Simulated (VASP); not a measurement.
ZnCd3Se3S, 8 atoms in the cell. The structure is tetragonal, space group P4/mmm (No. 123). Conventional cell: a = 3.905 Å, b = 3.905 Å, c = 15.061 Å, α = 90.00°, β = 90.00°, γ = 90.00°. Zn (site symmetry 4/mmm) has 4 S at 2.76 Å within 3.6 Å. Cd (site symmetry 4mm) has 5 Se at 2.76 to 2.79 Å within 3.6 Å. Cd (site symmetry 4/mmm) has 6 Se at 2.76 to 2.91 Å within 3.6 Å. Within 3.6 Å of Se (site symmetry 4mm) lie 5 Cd at 2.76 to 2.91 Å. Se (site symmetry 4/mmm) has 6 Cd at 2.76 to 2.79 Å within 3.6 Å. Within 3.6 Å of S (site symmetry 4/mmm) lie 4 Zn at 2.76 Å. The cell was generated, and may not be a known phase.

- Program: VASP 6.6.1
- Task: single point
- Functional: PBE
- Potentials or basis: VASP PAW PBE potentials, release 64 (Zn, Cd, Se, S)
- Cutoff: 500 eV
- k mesh: 3 × 3 × 1
- Occupations: gaussian, width 0.15 eV
- Spin: no spin polarisation
- Dipole correction: no
- Further INCAR settings: ALGO = Normal; EDIFF = 1e-06; NBANDS = 46

Potentials or basis: VASP PAW PBE potentials, release 64 (Zn, Cd, Se, S).

Launch:

```bash
$ cat potpaw_PBE.64/Zn/POTCAR potpaw_PBE.64/Cd/POTCAR potpaw_PBE.64/Se/POTCAR potpaw_PBE.64/S/POTCAR > POTCAR
$ mpirun -np 1 vasp_std > vasp.out
```

Hardware: 1 thread of Intel Xeon 8481C, on a shared host.

How long does it take, and how much memory?

Run time: 73 s on 1 thread of Intel Xeon 8481C, on a shared host, peak memory 0.29 GiB. Counts: scf iterations 19, k points 3.
